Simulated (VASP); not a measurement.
A run of VASP 6.6.1 is set up as follows.

INCAR

```
SYSTEM = Ir
PREC = Accurate
ENCUT = 520
EDIFF = 1E-7
ISMEAR = -1
SIGMA = 0.08
LREAL = .False.
LASPH = .True.
NELM = 60
ALGO = Normal
ISIF = 2
LWAVE = .False.
LCHARG = .True.
GGA = PE
LELF = .True.
LVHAR = .True.
NBANDS = 10
```

File KPOINTS:

```
regular mesh
0
Gamma
  19 19 19
  0 0 0
```

File POSCAR:

```
Ir
1.0
   -1.5240431802      1.5240431802      1.5240431802
    1.5240431802     -1.5240431802      1.5240431802
    1.5240431802      1.5240431802     -1.5240431802
Ir
1
Direct
    0.0000000000      0.0000000000      0.0000000000
```

Potentials or basis: VASP PAW PBE potentials, release 64 (Ir).

Launch:

```console
$ cat potpaw_PBE.64/Ir/POTCAR > POTCAR
$ mpirun -np 1 vasp_std > vasp.out
```

Task: Estimate the band gap on the k mesh.

Result: Zero (an odd number of electrons rules out a gap without spin polarisation).

Task: Estimate the pressure.

Result: 22.7 GPa.

Caveat: the cell stands under pressure; spin-orbit coupling is left out, which moves the levels of the heavy elements.

Time and hardware: the PBE single point behind this took 41 s of wall time on one MPI rank of Intel Xeon 8259CL. The host was shared, so the time is rough.
